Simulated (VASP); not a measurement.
# MgSi6O16 (a cell with a defect) in VASP: settings compared

MgSi6O16 (a cell with a defect) is run at these levels: LDA, PBE; tasks: single point.

Everything below comes from runs of VASP 6.6.1. Logs are shortened: lines on timing, memory, paths and dates and some standing lists are left out, and cuts for length are marked.

## 1. The cell of the first run

The cell holds a defect, 23 atoms: a = 8.726 Å, b = 8.726 Å, c = 7.186 Å, α = 65.69°, β = 65.69°, γ = 48.63°.

## 2. Single point, LDA

Contents of INCAR:

```
PREC = Accurate ; ENCUT = 520
EDIFF = 1E-6 ; ISMEAR = -1
SIGMA = 0.01 ; LREAL = F
LASPH = T ; NELM = 120
ALGO = Normal ; ISIF = 2
LWAVE = F ; LCHARG = T
LELF = T ; LVHAR = T
NELECT = 126.0 ; NBANDS = 78
GGA_COMPAT = F
```

Contents of KPOINTS:

```
Automatic mesh
0
Gamma
  1 1 1
  0.25 0.25 0.25
```

Contents of POSCAR:

```
MgSi6O16
1.0
    0.0000000000      5.0813926900      7.0944098900
    5.0813926900      0.0000000000      7.0944098900
    5.0813926900      5.0813926900      0.0000000000
Si Mg O
6 1 16
Direct
    0.2707295800      0.2551095900      0.4700515400
    0.7588047100      0.7168585100      1.0153457100
    0.5914140200      0.1382461700      0.6617672200
    0.3560473900      0.8663349900      0.4179069300
    0.8798269100      0.3653274100      0.8588851200
   -0.0211454100      0.0216871100      0.2528375400
    0.2620706800      0.5290151900     -0.0315271600
    0.0675241100      0.3673413600      0.6572381300
    0.5723093500      0.7816449100      0.2320021000
    0.4246890800      0.3426416900      0.7552425600
    0.9734585200      0.8824926400      0.1687943900
    0.4751406000      0.0906559000      0.5820605600
    0.9872789000      0.5778739000      1.0496967500
    0.1914371700      0.8786608600      0.3467851900
    0.7593422600      0.3145687000      0.8154925500
   -0.0139109800      0.2103926900      0.0723608400
    0.4018687600      0.7212400600      0.6427959600
    0.2498399300      0.1088176800      0.4071562900
    0.7284001400      0.6006125800      0.9165717800
    0.1887785800      0.8136298100      0.8969039700
    0.7793318200      0.1253199600      0.4527010000
    0.3074332600      0.3998458200      0.2635307500
    0.7059746200      0.9329738600      0.8432000100
```

Potentials or basis: VASP PAW LDA potentials, release 64 (Si, Mg, O).

Command:

```sh
$ cat potpaw_LDA.64/Si/POTCAR potpaw_LDA.64/Mg/POTCAR potpaw_LDA.64/O/POTCAR > POTCAR
$ mpirun -np 1 vasp_std > vasp.out
```

OUTCAR:

```text
PREC = Accurate
   ENCUT = 520
   EDIFF = 1E-6
   ISMEAR = -1
   LREAL = F
   LASPH = T
   NELM = 120
   ISIF = 2
   NELECT = 126.0

 ion  position               nearest neighbor table
   1  0.271  0.255  0.470-  22 1.58  18 1.65  12 1.65   8 1.65   3 3.00   4 3.11
   2  0.759  0.717  0.015-  13 1.57  23 1.64  19 1.65   9 1.68   5 3.06
   3  0.591  0.138  0.662-  10 1.58  23 1.64  12 1.66  21 1.68   1 3.00
   4  0.356  0.866  0.418-  17 1.60  18 1.64  14 1.64   9 1.67   1 3.11
   5  0.880  0.365  0.859-  15 1.55  19 1.67   8 1.69  16 1.69   6 3.06   2 3.06
   6  0.979  0.022  0.253-  11 1.60  16 1.65  14 1.65  21 1.69   5 3.06
   7  0.262  0.529  0.968-  20 1.99  13 1.99  22 2.01  10 2.05  17 2.63
   8  0.068  0.367  0.657-   1 1.65   5 1.69
   9  0.572  0.782  0.232-   4 1.67   2 1.68
  10  0.425  0.343  0.755-   3 1.58   7 2.05
  11  0.973  0.882  0.169-   6 1.60
  12  0.475  0.091  0.582-   1 1.65   3 1.66
  13  0.987  0.578  0.050-   2 1.57   7 1.99
  14  0.191  0.879  0.347-   4 1.64   6 1.65
  15  0.759  0.315  0.815-   5 1.55
  16  0.986  0.210  0.072-   6 1.65   5 1.69
  17  0.402  0.721  0.643-   4 1.60   7 2.63
  18  0.250  0.109  0.407-   4 1.64   1 1.65
  19  0.728  0.601  0.917-   2 1.65   5 1.67
  20  0.189  0.814  0.897-   7 1.99
  21  0.779  0.125  0.453-   3 1.68   6 1.69
  22  0.307  0.400  0.264-   1 1.58   7 2.01
  23  0.706  0.933  0.843-   3 1.64   2 1.64

  LATTYP: Found a body centered tetragonal cell.
 ALAT       =     7.1861744579
 C/A-ratio  =     1.9744608015

  Lattice vectors:

 A1 = (  -5.0813926900,   0.0000000000,   7.0944098900)
 A2 = (   5.0813926900,   0.0000000000,   7.0944098900)
 A3 = (   0.0000000000,   5.0813926900,  -7.0944098900)

Analysis of symmetry for initial positions (statically):
=====================================================================
 Subroutine PRICEL returns:
 Original cell was already a primitive cell.

 Routine SETGRP: Setting up the symmetry group for a
 body centered tetragonal supercell.

 Subroutine GETGRP returns: Found  1 space group operations
 (whereof  1 operations were pure point group operations)
 out of a pool of 16 trial point group operations.

The static configuration has the point symmetry C_1 .

Analysis of symmetry for dynamics (positions and initial velocities):
=====================================================================
 Subroutine PRICEL returns:
 Original cell was already a primitive cell.

 Routine SETGRP: Setting up the symmetry group for a
 body centered tetragonal supercell.

 Subroutine GETGRP returns: Found  1 space group operations
 (whereof  1 operations were pure point group operations)
 out of a pool of 16 trial point group operations.

The dynamic configuration has the point symmetry C_1 .

 Subroutine INISYM returns: Found  1 space group operations
 (whereof  1 operations are pure point group operations),
 and found     1 'primitive' translations

----------------------------------------------------------------------------------------

                                     Primitive cell

  volume of cell :     366.3632

  direct lattice vectors                    reciprocal lattice vectors
     0.000000000  5.081392690  7.094409890    -0.098398221  0.098398221  0.070478025
     5.081392690  0.000000000  7.094409890     0.098398221 -0.098398221  0.070478025
     5.081392690  5.081392690  0.000000000     0.098398221  0.098398221 -0.070478025

  length of vectors
     8.726465685  8.726465685  7.186174458     0.155985806  0.155985806  0.155985806

  position of ions in fractional coordinates (direct lattice)
     0.270729580  0.255109590  0.470051540
     0.758804710  0.716858510  0.015345710
     0.591414020  0.138246170  0.661767220
     0.356047390  0.866334990  0.417906930
     0.879826910  0.365327410  0.858885120
     0.978854590  0.021687110  0.252837540
[... 15 lines left out ...]
     0.307433260  0.399845820  0.263530750
     0.705974620  0.932973860  0.843200010

  ion indices of the primitive-cell ions
   primitive index   ion index
[... 48 lines left out ...]
 non-spin polarized calculation
  energy-cutoff  :      520.00
  volume of cell :      366.36
 maximum number of plane-waves:      9873
 NGX is ok and might be reduce to    70
   NGX = 33   NGY = 33   NGZ = 27

 number of electron     126.0000007 magnetization

 Free energy of the ion-electron system (eV)
  ---------------------------------------------------
  ext. energy  EPLUGINS =         0.00000000
  ---------------------------------------------------
  free energy    TOTEN  =      -177.27198742 eV

  energy without entropy =     -177.27198742  energy(sigma->0) =     -177.27198742

 E-fermi :   0.5206     XC(G=0):  -8.7779

 val. band max:        0.2672839873   @ k =   0.2500  -0.0000   0.0000
 cond. band min:       1.9384166294   @ k =  -0.0000  -0.0000  -0.2500
 fundamental gap:      1.6711326420
 Fermi energy:         0.5206262123

 k-point     1 :       0.2500    0.2500    0.2500
  band No.  band energies     occupation
      1     -20.0954      2.00000
      2     -19.6980      2.00000
      3     -19.3421      2.00000
      4     -19.2161      2.00000
      5     -19.0541      2.00000
      6     -18.4911      2.00000
[... 67 lines left out ...]
     74       7.8610      0.00000
     75       7.8905      0.00000

 k-point     2 :       0.2500   -0.0000    0.0000
  band No.  band energies     occupation
      1     -20.0892      2.00000
      2     -19.6577      2.00000
      3     -19.4971      2.00000
      4     -19.1531      2.00000
      5     -18.9853      2.00000
      6     -18.4727      2.00000
[... 67 lines left out ...]
     74       7.7766      0.00000
     75       7.9298      0.00000

 k-point     3 :      -0.0000   -0.0000   -0.2500
  band No.  band energies     occupation
      1     -20.0914      2.00000
      2     -19.6719      2.00000
      3     -19.4609      2.00000
      4     -19.1581      2.00000
      5     -18.9967      2.00000
      6     -18.5171      2.00000
[... 67 lines left out ...]
     74       7.7642      0.00000
     75       7.8721      0.00000

 k-point     4 :      -0.0000    0.2500    0.0000
  band No.  band energies     occupation
      1     -20.1148      2.00000
      2     -19.5509      2.00000
      3     -19.4484      2.00000
      4     -19.3435      2.00000
      5     -18.9613      2.00000
      6     -18.4472      2.00000
[... 67 lines left out ...]
     74       7.8570      0.00000
     75       8.0116      0.00000
 [bands above 75 left out]

------------------------ aborting loop because EDIFF is reached ----------------------------------------

  FORCE on cell =-STRESS in cart. coord.  units (eV):
  Direction    XX          YY          ZZ          XY          YZ          ZX
  --------------------------------------------------------------------------------------
  -------------------------------------------------------------------------------------
  Total       -3.0603965     14.6276387      9.2082993     -4.2595177      2.6976168     10.4746887
  in kB      -13.3837090     63.9695093     40.2696838    -18.6276994     11.7972031     45.8078510
  external PRESSURE =      30.2851614 kB  Pullay stress =       0.0000000 kB

 VOLUME and BASIS-vectors are now :
 -----------------------------------------------------------------------------
  energy-cutoff  :      520.00
  volume of cell :      366.36
      direct lattice vectors                 reciprocal lattice vectors
     0.000000000  5.081392690  7.094409890    -0.098398221  0.098398221  0.070478025
     5.081392690  0.000000000  7.094409890     0.098398221 -0.098398221  0.070478025
     5.081392690  5.081392690  0.000000000     0.098398221  0.098398221 -0.070478025

 POSITION                                       TOTAL-FORCE (eV/Angst)
 -----------------------------------------------------------------------------------
      3.68483      3.76420      3.73052        -0.033922     -0.004004     -0.062343
      3.72062      3.93376     10.46896        -0.012808     -0.058535      0.012041
      4.06518      6.36791      5.17651        -0.043772      0.065113     -0.036225
      6.52574      3.93277      8.67208        -0.018710     -0.125275      0.015475
      6.22070      8.83508      8.83364         0.077565      0.034638      0.097454
      1.39497      6.25871      7.09825         0.027259      0.085368      0.099185
[... 15 lines left out ...]
      3.37088      2.90129      5.01773        -0.008654     -0.018852     -0.338329
      9.02544      7.87196     11.62737        -0.016923     -0.150693     -0.196860
 -----------------------------------------------------------------------------------
    total drift:                                0.001270      0.001645      0.000057

  FREE ENERGIE OF THE ION-ELECTRON SYSTEM (eV)
  ---------------------------------------------------
  free  energy   TOTEN  =      -177.2719874234 eV

  energy  without entropy=     -177.2719874234  energy(sigma->0) =     -177.27198742
```

Wall time 4.4 min (1 thread of Intel Xeon (Emerald Rapids), shared host); peak memory 0.47 GiB.

Results:

```
Free energy   : -177.2720 eV
Largest force : 0.457 eV/Å
```

Forces on the atoms (eV/Å):
```
Si  -0.034 -0.004 -0.062
Si  -0.013 -0.059  0.012
Si  -0.044  0.065 -0.036
Si  -0.019 -0.125  0.015
Si   0.078  0.035  0.097
Si   0.027  0.085  0.099
Mg   0.082 -0.043 -0.068
O   -0.183  0.087 -0.213
O    0.001 -0.133 -0.041
O   -0.196  0.164 -0.038
O   -0.038  0.088  0.425
O    0.291 -0.205  0.276
O    0.050 -0.240  0.064
O    0.213 -0.144  0.233
O    0.153  0.195  0.283
O   -0.071 -0.221 -0.301
O    0.192 -0.270 -0.034
O   -0.036  0.352  0.058
O   -0.113  0.409  0.169
O   -0.137  0.085 -0.201
O   -0.176  0.049 -0.203
O   -0.009 -0.019 -0.338
O   -0.017 -0.151 -0.197
```

Caveat: the cell carries a net charge on a neutralising background, which shifts energy and pressure; the cell is charged against a uniform background, so pressure and absolute levels hang on convention.

## 3. Single point, PBE

Contents of INCAR:

```
PREC = Accurate
ENCUT = 520
EDIFF = 1E-6
ISMEAR = -1
SIGMA = 0.01
LREAL = F
LASPH = T
NELM = 120
ALGO = Normal
ISIF = 2
LWAVE = F
LCHARG = F
GGA = PE
NELECT = 126.0
NBANDS = 78
GGA_COMPAT = F
```

KPOINTS is that of step 2.

Contents of POSCAR:

```
MgSi6O16
1.0
    0.0000000000      5.0813926900      7.0944098900
    5.0813926900      0.0000000000      7.0944098900
    5.0813926900      5.0813926900      0.0000000000
Si Mg O
6 1 16
Direct
    0.2707296762      0.2551095490      0.4700514894
    0.7588047169      0.7168585394      1.0153457079
    0.5914140066      0.1382461174      0.6617672349
    0.3560473835      0.8663350464      0.4179069711
    0.8798269015      0.3653274012      0.8588852073
   -0.0211454273      0.0216871214      0.2528376172
    0.2620706388      0.5290151720     -0.0315271497
    0.0675241356      0.3673413497      0.6572381933
    0.5723093055      0.7816450260      0.2320020810
    0.4246890790      0.3426416905      0.7552425590
    0.9734585645      0.8824925581      0.1687944267
    0.4751405067      0.0906559531      0.5820606048
    0.9872788080      0.5778739210      1.0496968070
    0.1914371110      0.8786609123      0.3467852163
    0.7593422813      0.3145687442      0.8154925107
   -0.0139109621      0.2103927022      0.0723608828
    0.4018687364      0.7212400385      0.6427960482
    0.2498399793      0.1088176172      0.4071562821
    0.7284000650      0.6006126572      0.9165717980
    0.1887785284      0.8136298622      0.8969039482
    0.7793318444      0.1253200011      0.4527010611
    0.3074332326      0.3998458897      0.2635307092
    0.7059746259      0.9329738110      0.8432000749
```

Potentials or basis: VASP PAW PBE potentials, release 64 (Si, Mg, O).

Command:

```sh
$ cat potpaw_PBE.64/Si/POTCAR potpaw_PBE.64/Mg/POTCAR potpaw_PBE.64/O/POTCAR > POTCAR
$ mpirun -np 1 vasp_std > vasp.out
```

It took 4.5 min on 1 thread of Intel Xeon (Emerald Rapids), shared host; peak memory 0.61 GiB.

Results (log left out):

- Free energy: -161.2809 eV
- Largest force: 0.139 eV/Å

Forces on the atoms (eV/Å):
```
Si  -0.002 -0.009 -0.059
Si   0.033 -0.043 -0.014
Si  -0.055  0.042  0.016
Si  -0.044 -0.072  0.017
Si   0.052  0.044  0.102
Si   0.053  0.050  0.034
Mg  -0.004  0.005 -0.009
O   -0.013 -0.014 -0.011
O   -0.004 -0.006 -0.005
O    0.091  0.005  0.010
O   -0.068 -0.011 -0.059
O    0.009 -0.010  0.004
O   -0.041  0.073  0.061
O    0.013 -0.019  0.011
O   -0.035 -0.068 -0.116
O    0.000 -0.023  0.010
O    0.031  0.063 -0.044
O    0.014  0.024  0.002
O   -0.008  0.032 -0.006
O   -0.012  0.015 -0.009
O   -0.008  0.013 -0.004
O   -0.029 -0.071  0.082
O    0.027 -0.021 -0.012
```

Levels at points of the mesh, in eV from the Fermi level:
| k point | band 60 | band 61 | band 62 | band 63 | band 64 | band 65 | band 66 | band 67 |
| --- | --- | --- | --- | --- | --- | --- | --- | --- |
| (0.25, 0.25, 0.25) | -0.84 | -0.62 | -0.43 | -0.31 | 1.53 | 3.87 | 5.91 | 6.45 |

Caveat: the cell carries a net charge on a neutralising background, which shifts energy and pressure; the cell is charged against a uniform background, so pressure and absolute levels hang on convention.

## 4. Single point, LDA

Changes to INCAR since step 3:

```diff
@@ -12,3 +12,2 @@
 LCHARG = F
-GGA = PE
 NELECT = 126.0
```

KPOINTS is that of step 3.

Contents of POSCAR:

```
MgSi6O16
1.0
    0.0000000000      5.0813926900      7.0944098900
    5.0813926900      0.0000000000      7.0944098900
    5.0813926900      5.0813926900      0.0000000000
Si Mg O
6 1 16
Direct
    0.2801855300      0.2470119400      0.4564583900
    0.7642249000      0.7166851200      1.0078867600
    0.5879063900      0.1434576900      0.6605392000
    0.3691304700      0.8462359800      0.4173539500
    0.8801519300      0.3641567600      0.8531533000
   -0.0204612500      0.0253579100      0.2588904400
    0.2719074800      0.5554226200     -0.0639366800
    0.0756596700      0.3450252800      0.6511546300
    0.5912459300      0.7508616900      0.2357961200
    0.4178290600      0.3531043400      0.7421062000
    0.9433062200      0.8877965500      0.2037977900
    0.4850762400      0.0906126100      0.5677481000
    0.9960440100      0.5935791200      1.0225704300
    0.2012226500      0.8746585300      0.3308801500
    0.7470664700      0.3204237600      0.8225925700
   -0.0260322800      0.2171554700      0.0753843900
    0.3781164800      0.7194300000      0.6477156800
    0.2767399000      0.0887115100      0.3922969800
    0.7418064900      0.6028209000      0.8954479500
    0.1240430700      0.8364763100      1.0154547400
    0.7890196100      0.1211001100      0.4640300500
    0.3038167500      0.4016601200      0.2530756000
    0.6832853800      0.9475022700      0.8554853100
```

Potentials or basis: VASP PAW LDA potentials, release 64 (Si, Mg, O).

Command:

```sh
$ cat potpaw_LDA.64/Si/POTCAR potpaw_LDA.64/Mg/POTCAR potpaw_LDA.64/O/POTCAR > POTCAR
$ mpirun -np 1 vasp_std > vasp.out
```

It took 5.7 min on 1 thread of AMD EPYC (Zen 3), shared host; peak memory 0.43 GiB.

Results (log left out):

```
Free energy   : -178.1215 eV
Largest force : 0.603 eV/Å
```

Forces in eV/Å, atoms in the order of the input:
```
Si  -0.043  0.011 -0.070
Si   0.013 -0.071 -0.004
Si  -0.025  0.062 -0.040
Si  -0.024 -0.143  0.012
Si   0.086  0.047  0.098
Si   0.005  0.082  0.064
Mg   0.044 -0.059 -0.069
O   -0.132  0.065 -0.154
O    0.025 -0.206  0.030
O   -0.181  0.182  0.005
O   -0.181  0.098  0.567
O    0.309 -0.199  0.247
O    0.084 -0.217  0.042
O    0.243 -0.102  0.185
O    0.127  0.184  0.286
O   -0.120 -0.205 -0.299
O   -0.057 -0.214 -0.001
O   -0.005  0.324  0.012
O   -0.082  0.436  0.103
O    0.238  0.057 -0.365
O   -0.183 -0.028 -0.216
O    0.009  0.018 -0.297
O   -0.148 -0.120 -0.137
```

Levels at points of the mesh, in eV from the Fermi level:
```csv
k point,band 59,band 60,band 61,band 62,band 63,band 64,band 65,band 66,band 67,band 68
"(0.25, 0.25, 0.25)",-1.28,-1.11,-1.04,-0.86,-0.25,3.16,3.42,5.28,5.94,6.15
```

Caveat: the cell carries a net charge on a neutralising background, which shifts energy and pressure; the cell is charged against a uniform background, so pressure and absolute levels hang on convention.

## 5. Single point, LDA

Contents of INCAR:

```
  PREC = Accurate
  ENCUT = 520
  EDIFF = 1E-6
  ISMEAR = -1
  SIGMA = 0.01
  LREAL = False
  LASPH = True
  NELM = 120
  ALGO = Normal
  ISIF = 2
  LWAVE = False
  LCHARG = True
  LELF = True
  LVHAR = True
  NELECT = 126.0
  NBANDS = 78
  GGA_COMPAT = False
```

KPOINTS is that of step 4.

Contents of POSCAR:

```
MgSi6O16
1.0
    0.0000000000      5.0813926900      7.0944098900
    5.0813926900      0.0000000000      7.0944098900
    5.0813926900      5.0813926900      0.0000000000
Si Mg O
6 1 16
Direct
    0.2757093100      0.2522007100      0.4740337800
    0.7561866500      0.7189286000      1.0073031500
    0.5919914200      0.1380970700      0.6507646500
    0.3573783700      0.8748971500      0.4048096500
    0.8948023400      0.3464263500      0.8657945400
   -0.0178576300      0.0126944400      0.2634699100
    0.1740772600      0.6293334700      0.0422476000
    0.0785159900      0.3539451600      0.6668816400
    0.5607176000      0.7954762800      0.2133587900
    0.4221005400      0.3454445500      0.7315289300
    0.9846368500      0.8651747900      0.1885828500
    0.4904362300      0.0741076800      0.5676073500
    0.9729236400      0.5909800200      1.0646094100
    0.1897138000      0.8708422100      0.3674796300
    0.7815205000      0.2874538900      0.8228562600
    0.0045585400      0.1909036400      0.0766582700
    0.4467890600      0.7084468400      0.6169162000
    0.2482595100      0.1143923500      0.4024737000
    0.7390191400      0.5838321500      0.9222148200
    0.2592085800      0.7945487600      0.7895424900
    0.7804883800      0.1302632500      0.4476537200
    0.2986967500      0.4124919000      0.2783859000
    0.7128298900      0.9265444600      0.8283795500
```

Command:

```sh
$ cat potpaw_LDA.64/Si/POTCAR potpaw_LDA.64/Mg/POTCAR potpaw_LDA.64/O/POTCAR > POTCAR
$ mpirun -np 1 vasp_std > vasp.out
```

It took 9 min on 1 thread of Intel Xeon 8481C, shared host; peak memory 0.46 GiB.

The run converged. Its results:

```
Free energy   : -178.2400 eV
Largest force : 0.562 eV/Å
```

Forces in eV/Å, atoms in the order of the input:
```
Si  -0.026 -0.035 -0.057
Si   0.018 -0.039 -0.005
Si  -0.083  0.066 -0.015
Si  -0.031 -0.072 -0.003
Si   0.065  0.023  0.106
Si   0.036  0.098  0.052
Mg   0.177 -0.012 -0.091
O   -0.190  0.069 -0.201
O    0.001 -0.052 -0.027
O   -0.403  0.124 -0.069
O   -0.027  0.156  0.287
O    0.345 -0.200  0.261
O    0.118 -0.255  0.094
O    0.162 -0.209  0.279
O    0.164  0.221  0.324
O   -0.048 -0.224 -0.319
O    0.383 -0.396 -0.114
O   -0.040  0.391  0.052
O   -0.100  0.366  0.183
O   -0.393  0.106  0.040
O   -0.190  0.070 -0.239
O    0.077 -0.037 -0.339
O   -0.015 -0.158 -0.196
```

Levels at points of the mesh, in eV from the Fermi level:
```
           k point  band 60  band 61  band 62  band 63  band 64  band 65  band 66  band 67
(0.25, 0.25, 0.25)    -0.79    -0.58    -0.53    -0.33     3.40     3.73     5.72     6.15
```

Caveat: the cell carries a net charge on a neutralising background, which shifts energy and pressure; the cell is charged against a uniform background, so pressure and absolute levels hang on convention.
